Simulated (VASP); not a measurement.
# LiH21O11 in VASP: single point with LDA

Aim: the single point of LiH21O11 with LDA.

Program: VASP 6.6.1. These are calculated values, not measurements. Logs are shortened: lines on timing, memory, paths and dates and some standing lists are left out, and cuts for length are marked.

## Step 1: The cell of the first run

The cell holds a disordered packing, 33 atoms: a = 6.765 Å, b = 6.765 Å, c = 6.765 Å, α = 90.00°, β = 90.00°, γ = 90.00°.

## Step 2: Single point, LDA

Contents of INCAR:

```
SYSTEM = LiH21O11
PREC     = Accurate       ! precision mode
ENCUT    = 650            ! plane-wave cutoff, eV
EDIFF    = 1E-6           ! SCF threshold, eV
ISMEAR   = -1             ! smearing method
SIGMA    = 0.02           ! smearing width, eV
LREAL    = Auto         
LASPH    = .TRUE.         ! aspherical terms in the spheres
NELM     = 120            ! most SCF steps
ALGO     = Normal         ! electronic algorithm
ISIF     = 2              ! what is computed and relaxed
LWAVE    = .FALSE.        ! write WAVECAR
LCHARG   = .TRUE.         ! write CHGCAR
GGA      = CA             ! functional
LELF     = .TRUE.         ! ELF
LVHAR    = .TRUE.       
NBANDS   = 67             ! bands
GGA_COMPAT= .FALSE.
```

Contents of KPOINTS:

```
regular mesh
0
G
  1 1 1
  0 0 0
```

Contents of POSCAR:

```
LiH21O11
1.0
    6.7649870000      0.0000000000      0.0000000000
    0.0000000000      6.7649870000      0.0000000000
    0.0000000000      0.0000000000      6.7649870000
O H Li
11 21 1
Direct
    0.2292982972      0.7103783052      0.2668889090
    0.3361277708      0.5808880342      0.6243470978
    0.9092256940      0.9105856375      0.3313827506
    0.7406222658      0.4182860957      0.4373105225
    0.8242735721      0.1024392212      0.9366462936
    0.4453962735      0.9865650887      0.0341168431
    0.1855879398      0.1537918698      0.3534079223
    0.9354341701      0.4109985725      0.7756555925
    0.6015089164      0.4572809970      0.0535551657
    0.0324464777      0.7953008631      0.8889447977
    0.2102443065      0.3943244828      0.0545603414
    0.3229865778      0.8123149387      0.1935702168
    0.2322842601      0.5890329131      0.1709833293
    0.2942651627      0.6826620657      0.5268154987
    0.4789809648      0.5470520490      0.5904815486
    0.8708220725      0.9058258353      0.1882043528
    1.0157003997      0.7916349285      0.3198971410
    0.8034309600      0.4315603267      0.5734526910
    0.6989222596      0.5462094753      0.3761130657
    0.8637562792      0.2190248111      0.8428545391
    0.8920637985     -0.0215078019      0.8827363600
    0.3874360734      1.1136311127      0.0313230461
    0.5916049802      1.0030765765     -0.0247450586
    0.2898453463      0.0670067806      0.3239326254
    0.0595418735      0.0581523660      0.3350486852
    1.0610515586      0.4515160192      0.7133494861
    1.0876000205      0.3955661703      0.9623669639
    0.6946354812      0.4586261585     -0.0591723236
    0.4584783385      0.4741176886      0.0204730623
   -0.0240798689      0.6689443749      0.8374295472
    0.1757431315      0.7739260992      0.8934385240
    0.2004142802      0.3066376920      0.1782412886
    0.7482054289      0.2603996135      0.2136737292
```

Potentials or basis: VASP PAW LDA potentials, release 64 (O, H, Li_sv).

Command:

```sh
$ cat potpaw_LDA.64/O/POTCAR potpaw_LDA.64/H/POTCAR potpaw_LDA.64/Li_sv/POTCAR > POTCAR
$ mpirun -np 1 vasp_gam > vasp.out
```

OUTCAR:

```text
SYSTEM = LiH21O11
   PREC = Accurate
   ENCUT = 650
   EDIFF = 1E-6
   ISMEAR = -1
   LREAL = Auto
   LASPH = .TRUE.
   NELM = 120
   ISIF = 2
   GGA = CA

 ion  position               nearest neighbor table
   1  0.229  0.710  0.267-  13 1.05  12 1.06
   2  0.336  0.581  0.624-  14 0.99  15 1.02
   3  0.909  0.911  0.331-  16 1.00  17 1.08  25 1.43
   4  0.741  0.418  0.437-  19 1.00  18 1.02  33 1.85
   5  0.824  0.102  0.937-  21 1.02  20 1.05  33 2.22
   6  0.445  0.987  0.034-  22 0.94  23 1.07
   7  0.186  0.154  0.353-  24 0.94  25 1.08
   8  0.935  0.411  0.776-  26 0.99
   9  0.602  0.457  0.054-  28 0.99  29 1.00  33 1.98
  10  0.032  0.795  0.889-  31 0.98  30 1.00
  11  0.210  0.394  0.055-  32 1.03  27 1.04
  12  0.323  0.812  0.194-   1 1.06
  13  0.232  0.589  0.171-   1 1.05
  14  0.294  0.683  0.527-   2 0.99
  15  0.479  0.547  0.590-   2 1.02
  16  0.871  0.906  0.188-   3 1.00
  17  0.016  0.792  0.320-   3 1.08
  18  0.803  0.432  0.573-   4 1.02
  19  0.699  0.546  0.376-   4 1.00
  20  0.864  0.219  0.843-   5 1.05
  21  0.892  0.978  0.883-   5 1.02
  22  0.387  0.114  0.031-   6 0.94
  23  0.592  0.003  0.975-   6 1.07
  24  0.290  0.067  0.324-   7 0.94
  25  0.060  0.058  0.335-   7 1.08   3 1.43
  26  0.061  0.452  0.713-   8 0.99
  27  0.088  0.396  0.962-  11 1.04
  28  0.695  0.459  0.941-   9 0.99
  29  0.458  0.474  0.020-   9 1.00
  30  0.976  0.669  0.837-  10 1.00
  31  0.176  0.774  0.893-  10 0.98
  32  0.200  0.307  0.178-  11 1.03
  33  0.748  0.260  0.214-   4 1.85   9 1.98   5 2.22

  LATTYP: Found a simple cubic cell.
 ALAT       =     6.7649870000

  Lattice vectors:

 A1 = (   6.7649870000,   0.0000000000,   0.0000000000)
 A2 = (   0.0000000000,   6.7649870000,   0.0000000000)
 A3 = (   0.0000000000,   0.0000000000,   6.7649870000)

Analysis of symmetry for initial positions (statically):
=====================================================================
 Subroutine PRICEL returns:
 Original cell was already a primitive cell.

 Routine SETGRP: Setting up the symmetry group for a
 simple cubic supercell.

 Subroutine GETGRP returns: Found  1 space group operations
 (whereof  1 operations were pure point group operations)
 out of a pool of 48 trial point group operations.

The static configuration has the point symmetry C_1 .

Analysis of symmetry for dynamics (positions and initial velocities):
=====================================================================
 Subroutine PRICEL returns:
 Original cell was already a primitive cell.

 Routine SETGRP: Setting up the symmetry group for a
 simple cubic supercell.

 Subroutine GETGRP returns: Found  1 space group operations
 (whereof  1 operations were pure point group operations)
 out of a pool of 48 trial point group operations.

The dynamic configuration has the point symmetry C_1 .

 Subroutine INISYM returns: Found  1 space group operations
 (whereof  1 operations are pure point group operations),
 and found     1 'primitive' translations

----------------------------------------------------------------------------------------

                                     Primitive cell

  volume of cell :     309.6000

  direct lattice vectors                    reciprocal lattice vectors
     6.764987000  0.000000000  0.000000000     0.147819944  0.000000000  0.000000000
     0.000000000  6.764987000  0.000000000     0.000000000  0.147819944  0.000000000
     0.000000000  0.000000000  6.764987000     0.000000000  0.000000000  0.147819944

  length of vectors
     6.764987000  6.764987000  6.764987000     0.147819944  0.147819944  0.147819944

  position of ions in fractional coordinates (direct lattice)
     0.229298297  0.710378305  0.266888909
     0.336127771  0.580888034  0.624347098
     0.909225694  0.910585637  0.331382751
     0.740622266  0.418286096  0.437310522
     0.824273572  0.102439221  0.936646294
     0.445396274  0.986565089  0.034116843
[... 25 lines left out ...]
     0.200414280  0.306637692  0.178241289
     0.748205429  0.260399613  0.213673729

  ion indices of the primitive-cell ions
   primitive index   ion index
                 1           1
                 2           2
                 3           3
                 4           4
                 5           5
                 6           6
[... 25 lines left out ...]
                32          32
                33          33

----------------------------------------------------------------------------------------

 KPOINTS: regular mesh

Automatic generation of k-mesh.
 Grid dimensions read from file:
 generate k-points for:    1    1    1

 Generating k-lattice:

  Cartesian coordinates                     Fractional coordinates (reciprocal lattice)
     0.147819944  0.000000000  0.000000000     1.000000000  0.000000000  0.000000000
     0.000000000  0.147819944  0.000000000     0.000000000  1.000000000  0.000000000
     0.000000000  0.000000000  0.147819944     0.000000000  0.000000000  1.000000000

  Length of vectors
     0.147819944  0.147819944  0.147819944

  Shift w.r.t. Gamma in fractional coordinates (k-lattice)
     0.000000000  0.000000000  0.000000000

 Subroutine IBZKPT returns following result:
 ===========================================

 Found      1 irreducible k-points:

 Following reciprocal coordinates:
            Coordinates               Weight
  0.000000  0.000000  0.000000      1.000000
   k-points           NKPTS =      1   k-points in BZ     NKDIM =      1   number of bands    NBANDS=     67
   number of dos      NEDOS =    301   number of ions     NIONS =     33
   total plane-waves  NPLWV = 175616
   dimension x,y,z NGX =    56 NGY =   56 NGZ =   56
   dimension x,y,z NGXF=   112 NGYF=  112 NGZF=  112
   ions per type =              11  21   1
   NGX,Y,Z   is equivalent  to a cutoff of  13.76, 13.76, 13.76 a.u.
   NGXF,Y,Z  is equivalent  to a cutoff of  27.52, 27.52, 27.52 a.u.
 SYSTEM =  LiH21O11
   PREC   = accura    normal or accurate (medium, high low for compatibility)
   ISTART =      0    job   : 0-new  1-cont  2-samecut
   ICHARG =      2    charge: 1-file 2-atom 10-const
   ISPIN  =      1    spin polarized calculation?
   LNONCOLLINEAR =      F non collinear calculations
   LSORBIT =      F    spin-orbit coupling
   LASPH  =      T    aspherical Exc in radial PAW
   ENCUT  =  650.0 eV  47.77 Ry    6.91 a.u.  14.06 14.06 14.06*2*pi/ulx,y,z
   NELM   =    120;   NELMIN=  2; NELMDL= -5     # of ELM steps
   EDIFF  = 0.1E-05   stopping-criterion for ELM
   LREAL  =      T    real-space projection
   EDIFFG = 0.1E-04   stopping-criterion for IOM
   NSW    =      0    number of steps for IOM
   IBRION =     -1    ionic relax: 0-MD 1-quasi-New 2-CG
   NFREE  =      0    steps in history (QN), initial steepest desc. (CG)
   ISIF   =      2    stress and relaxation
   ISYM   =      2    0-nonsym 1-usesym 2-fastsym
   POTIM  = 0.5000    time-step for ionic-motion
   TEBEG  =    0.0;   TEEND  =   0.0 temperature during run
   PSTRESS=    0.0 pullay stress
   NELECT =      90.0000    total number of electrons
   NUPDOWN=      -1.0000    fix difference up-down
   EMIN   =  10.00;   EMAX   =-10.00  energy-range for DOS
   EFERMI =   0.00;   METHOD = LEGACY
   ISMEAR =    -1;   SIGMA  =   0.02  broadening in eV -4-tet -1-fermi 0-gaus
   EFERMI_NEDOS =   21; number of points for ismear=-14 and -15
   IALGO  =     38    algorithm
   IMIX   =      4    mixing-type and parameters
     AMIX     =   0.40;   BMIX     =  1.00
     AMIX_MAG =   1.60;   BMIX_MAG =  1.00
  volume/ion in A,a.u.               =       9.38        63.31
  Fermi-wavevector in a.u.,A,eV,Ry     =   1.084481  2.049372 16.001805  1.176100
  Thomas-Fermi vector in A             =   2.220572
   LORBIT       =      0    0 simple, 1 ext, 2 COOP (PROOUT), +10 PAW based schemes
   GGA     = CA    functional components
   LHFCALC =     F    Hartree Fock is set to
   AEXX    =    0.0000 exact exchange contribution
   IVDW    =     0    specifies the selected vdW correction
   LEPSILON=     F    determine dielectric tensor
   LRPA    =     F    only Hartree local field effects (RPA)
 non-spin polarized calculation
  energy-cutoff  :      650.00
  volume of cell :      309.60
 maximum number of plane-waves:      5817
   NGX = 29   NGY = 29   NGZ = 29

 number of electron      89.9999990 magnetization

 Free energy of the ion-electron system (eV)
  ---------------------------------------------------
  ext. energy  EPLUGINS =         0.00000000
  ---------------------------------------------------
  free energy    TOTEN  =      -170.68851433 eV

  energy without entropy =     -170.68851433  energy(sigma->0) =     -170.68851433

 E-fermi :  -2.6499     XC(G=0):  -7.6747

 val. band max:       -3.2439736830   @ k =   0.0000   0.0000   0.0000
 cond. band min:       0.9641520435   @ k =   0.0000   0.0000   0.0000
 fundamental gap:      4.2081257265
 Fermi energy:        -2.6498818716

 k-point     1 :       0.0000    0.0000    0.0000
  band No.  band energies     occupation
      1     -45.5386      2.00000
      2     -22.1627      2.00000
      3     -21.7700      2.00000
      4     -21.6358      2.00000
      5     -21.5477      2.00000
      6     -21.4292      2.00000
[... 49 lines left out ...]
     56       6.1644      0.00000
     57       6.3609      0.00000
 [bands above 57 left out]

------------------------ aborting loop because EDIFF is reached ----------------------------------------

  FORCE on cell =-STRESS in cart. coord.  units (eV):
  Direction    XX          YY          ZZ          XY          YZ          ZX
  --------------------------------------------------------------------------------------
  -------------------------------------------------------------------------------------
  Total       -9.1872855     -2.7227366     -6.0320922     -2.3050164      0.1543716      2.4247050
  in kB      -47.5441290    -14.0901404    -31.2160289    -11.9284415      0.7988717     12.5478289
  external PRESSURE =     -30.9500994 kB  Pullay stress =       0.0000000 kB

 VOLUME and BASIS-vectors are now :
 -----------------------------------------------------------------------------
  energy-cutoff  :      650.00
  volume of cell :      309.60
      direct lattice vectors                 reciprocal lattice vectors
     6.764987000  0.000000000  0.000000000     0.147819944  0.000000000  0.000000000
     0.000000000  6.764987000  0.000000000     0.000000000  0.147819944  0.000000000
     0.000000000  0.000000000  6.764987000     0.000000000  0.000000000  0.147819944

 POSITION                                       TOTAL-FORCE (eV/Angst)
 -----------------------------------------------------------------------------------
      1.55120      4.80570      1.80550         1.440040      1.159734     -1.228598
      2.27390      3.92970      4.22370         1.191553      0.023950      0.356808
      6.15090      6.16010      2.24180         0.263958     -1.640105     -1.341323
      5.01030      2.82970      2.95840        -0.621890      0.656003     -0.525227
      5.57620      0.69300      6.33640        -0.806396     -0.506279      0.146379
      3.01310      6.67410      0.23080         2.389554     -1.996480     -0.147921
[... 25 lines left out ...]
      1.35580      2.07440      1.20580        -0.525521     -0.402831      0.125530
      5.06160      1.76160      1.44550        -0.143057     -0.114500     -0.326524
 -----------------------------------------------------------------------------------
    total drift:                               -0.004606     -0.003665     -0.007698

  FREE ENERGIE OF THE ION-ELECTRON SYSTEM (eV)
  ---------------------------------------------------
  free  energy   TOTEN  =      -170.6885143292 eV

  energy  without entropy=     -170.6885143292  energy(sigma->0) =     -170.68851433
```

It took 79 s on 1 thread of Intel Xeon 8481C, shared host; peak memory 0.3 GiB.

Results:

```
Free energy            : -170.6885 eV
Pressure               : -3.1 GPa
Largest force          : 3.117 eV/Å
Band gap on the k mesh : 4.21 eV
```

Forces on the atoms (eV/Å):
```
O    1.440  1.160 -1.229
O    1.192  0.024  0.357
O    0.264 -1.640 -1.341
O   -0.622  0.656 -0.525
O   -0.806 -0.506  0.146
O    2.390 -1.996 -0.148
O   -2.120  1.118 -0.145
O   -0.287  1.038  0.097
O    0.574 -0.108  0.496
O   -0.322 -0.441 -0.166
O    0.207  0.482 -0.208
H   -1.182 -1.005  0.667
H   -0.482  0.137  0.593
H    0.237 -0.587 -0.319
H   -1.700  0.138  0.209
H    0.024  0.300  0.529
H   -0.258  1.287  0.161
H    0.438  0.013  0.148
H    0.467 -0.652  0.506
H    0.241 -0.185  0.254
H    0.399  0.531  0.474
H   -0.879  1.889 -0.341
H   -1.606  0.313  0.646
H    1.864 -1.203 -0.293
H    0.655  0.598  0.451
H    0.205 -0.532 -0.482
H    0.427 -0.271  0.379
H   -0.394  0.274 -0.293
H    0.255 -0.460 -0.369
H   -0.056 -0.152  0.131
H    0.106  0.297 -0.184
H   -0.526 -0.403  0.126
Li  -0.143 -0.115 -0.327
```

Caveat: the k points lie up to 0.93 Å⁻¹ apart; the atoms stand as in a frame of molecular dynamics.
